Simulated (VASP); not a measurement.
Wanted: the native input for a VASP 6.6.1 run.

| Property | Result |
| --- | --- |
| Task | single point |
| Functional | PBE |
| Potentials or basis | VASP PAW PBE potentials, release 64 (Co, O) |
| Cutoff | 600 eV |
| k mesh | 16 × 16 × 16 |
| Occupations | gaussian, width 0.03 eV |
| Spin | collinear spin, ferromagnetic start |
| Starting moments | [2.84, 0.26] μB |
| Hubbard terms | Co d U = 3.32 eV |
| Dipole correction | no |
| Further INCAR settings | ALGO = Normal; EDIFF = 1e-06; NBANDS = 18 |

The structure of CoO lies in POSCAR:

```
CoO
1.0
   -1.4145377199      1.4145377199      2.2653713430
    1.4145377199     -1.4145377199      2.2653713430
    1.5831581103      1.5831581103     -2.2653713430
Co O
1 1
Direct
    0.0000000000      0.0000000000      0.0000000000
    0.5000000000      0.5000000000      0.0000000000
```

This cell differs from its parent crystal: strain +0.1125 x Voigt [0, 0, 0, 0, 0, 1].

One way to write it, as run:

INCAR

```
ALGO     = Normal         # electronic algorithm
EDIFF    = 1E-6           # SCF threshold, eV
ENCUT    = 600            # plane-wave cutoff, eV
GGA      = PE             # functional
GGA_COMPAT= False        
ISIF     = 2              # what is computed and relaxed
ISMEAR   = 0              # smearing method
ISPIN    = 2              # spin polarisation
LASPH    = True           # aspherical terms in the spheres
LCHARG   = False          # write CHGCAR
LDAU     = True           # DFT+U
LDAUJ    = 0 0          
LDAUL    = 2 -1           # shell
LDAUPRINT= 1            
LDAUTYPE = 2            
LDAUU    = 3.32 0         # U, eV
LMAXMIX  = 4              # l up to which the mixer works
LORBIT   = 11             # projections on sites
LREAL    = False          # projectors in reciprocal space
LWAVE    = False          # write WAVECAR
MAGMOM   = 2.84 0.26      # initial moments
NBANDS   = 18             # bands
NELM     = 200            # most SCF steps
PREC     = Accurate       # precision mode
SIGMA    = 0.03           # smearing width, eV
```

KPOINTS

```
k-points
0
Gamma
  16 16 16
```

Potentials or basis: VASP PAW PBE potentials, release 64 (Co, O).

Command:

```bash
$ cat potpaw_PBE.64/Co/POTCAR potpaw_PBE.64/O/POTCAR > POTCAR
$ mpirun -np 1 vasp_std > vasp.out
```

Results of the run:

```json
{"Pressure": "-5.4 GPa", "Band gap on the k mesh": "zero (filled and empty bands overlap)", "Net moment": "3.00 μB per cell", "Site moments": "Co +2.73; O +0.25 μB", "Valence electrons inside the program's atomic spheres": "Co 7.78; O 4.99"}
```

Caveat: the cell differs from its parent crystal (strain +0.1125 x Voigt [0, 0, 0, 0, 0, 1]); the cell stands under tension; a cell with one magnetic atom can't hold antiferromagnetic order, which such compounds often take.

It took 5.5 min on 1 thread of Intel Xeon 8259CL (shared host), peak memory 0.51 GiB.
